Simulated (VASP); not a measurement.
Runs of VASP 6.6.1 on MnO2. It takes space group P4_2/mnm (No. 136, tetragonal). Conventional cell: a = 4.398 Å, b = 4.398 Å, c = 2.873 Å, α = 90.00°, β = 90.00°, γ = 90.00°. Within 2.5 Å of Mn (site symmetry mmm) lie 6 O at 1.88 to 1.90 Å. O (site symmetry m2m) has 3 Mn at 1.88 to 1.90 Å and 1 O at 2.42 Å within 2.5 Å. 

```csv
potentials or basis,cutoff (eV),smearing,second run,gap on the mesh (eV),pressure (GPa),largest force (eV/Å)
"VASP PAW PBE potentials, release 64 (Mn_sv, O)",600,fermi-dirac 0.02 eV,valence_matched,none,-8.1,0.32
"VASP PAW PBE potentials, release 64 (Mn_sv, O)",600,fermi-dirac 0.01 eV,valence_matched,none,-8.1,0.32
"VASP PAW PBE potentials, release 64 (Mn_pv, O)",520,gaussian 0.3 eV,-,none,-4.7,0.28
"VASP PAW PBE potentials, release 64 (Mn_pv, O)",520,fermi-dirac 0.01 eV,-,none,(b),0.34
"VASP PAW PBE potentials, release 64 (Mn_sv, O)",600,gaussian 0.3 eV,valence_matched,none,-7.5,(a)
```

Alike in all rows: task single point; level PBE; no spin polarisation; cell as given; k mesh 5 × 5 × 7.

Task: Fill in the values left out.

Result: (a) 0.26; (b) -5.4.

Caveats: the run has no spin polarisation; semilocal functionals often make such compounds metallic where correlation or magnetic order opens a gap, which also shifts bond lengths.

A gap of «none» marks levels without a gap at the run's occupations.

The runs don't all hold the same shells in valence.

Time and hardware: 5 timed runs behind this (PBE single point; inputs of 6 atoms) took 25 to 58 s of wall time each (median 35 s), on one MPI rank of Intel Xeon 6975P-C (Granite Rapids) or Intel Xeon Platinum 8375C (Ice Lake). Launch command: `mpirun -np 1 vasp_std > vasp.out`. The hosts were shared with other jobs.
